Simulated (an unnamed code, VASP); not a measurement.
## Ag in VASP and in the unnamed code

INCAR

```
PREC = Accurate ; ENCUT = 600
EDIFF = 1E-7 ; ISMEAR = -1
SIGMA = 0.15 ; LREAL = F
LASPH = T ; NELM = 60
ALGO = Fast ; ISIF = 3
LWAVE = F ; LCHARG = F
GGA = CA ; IBRION = 2
NSW = 80 ; EDIFFG = -0.001
```

The input KPOINTS:

```
Automatic mesh
0
Gamma
  16 16 16
```

Contents of POSCAR:

```
Ag
1.0
    0.0000000000      2.0007705301      2.0007705301
    2.0007705301      0.0000000000      2.0007705301
    2.0007705301      2.0007705301      0.0000000000
Ag
1
Direct
    0.0000000000      0.0000000000      0.0000000000
```

Input for the unnamed code:

```yaml
crystal:
  lattice:
    - [0.0, 2.0007705301, 2.0007705301]
    - [2.0007705301, 0.0, 2.0007705301]
    - [2.0007705301, 2.0007705301, 0.0]
  atoms:
    - { symbol: Ag, position: [0.0, 0.0, 0.0] }
basis:
  ecutwfc: 600.0
kpoints:
  mp_grid: { grid: [16, 16, 16] }
hamiltonian:
  xc: lda
  pseudopotentials: { kind: paw, paw: { folder: soft_1 } }
scf:
  occupations: { method: fermi_dirac, width: 0.15 }
output:
  forces: true
  stress: true
  eigenvalues: true
  write_density: true
  write_potential: true
  elf: true
  volumetric_format: npy
relax:
  adjacent_minimum: "off"
  f_tol: 0.001
  max_steps: 60
  cell: { stress_tol: 0.01 }
```

Alike in both runs: task relaxation of cell and atoms; functional LDA; k mesh 16 × 16 × 16; occupations fermi-dirac, width 0.15 eV; no spin polarisation.

|  | VASP | unnamed code |
| --- | --- | --- |
| version | VASP 6.6.1 | unnamed code |
| potentials or method | VASP PAW LDA potentials, release 64 (Ag), cutoff 600 eV | scalar-relativistic, plane waves, PAW |
| valence electrons in the cell | 11 | 19 |

```csv
,VASP,unnamed code,unnamed code less VASP
"gap on the k mesh at the Fermi level, each at its own relaxed structure (eV)",none,none,-
relaxed volume (Å³/atom),16.04,16.02,-0.012
relaxed cell length with the largest relative difference (Å),2.831,2.830,-0.0007
```

LDA's correlation is that of Perdew and Zunger in VASP and of Perdew and Wang (1992) in the unnamed code. A gap of «none» marks a metal or a gap that the smearing closes. VASP's potentials hold 11 valence electrons a cell and the unnamed code's 19, so a difference there can come from the potentials and not from the codes.

Time and hardware:

- unnamed code: 3 s of wall time on 4 threads of an Arm Neoverse V2, started by `dft run input.yaml --threads 4 --pin off --max-ram 10240MiB --backend cpu --events-out ev --progress --plain --runs-dir out`.

Each time is that of a single run on a shared host, so it is rough. The unnamed code's time covers its whole relaxation, of 4 steps. The unnamed code was a development build.
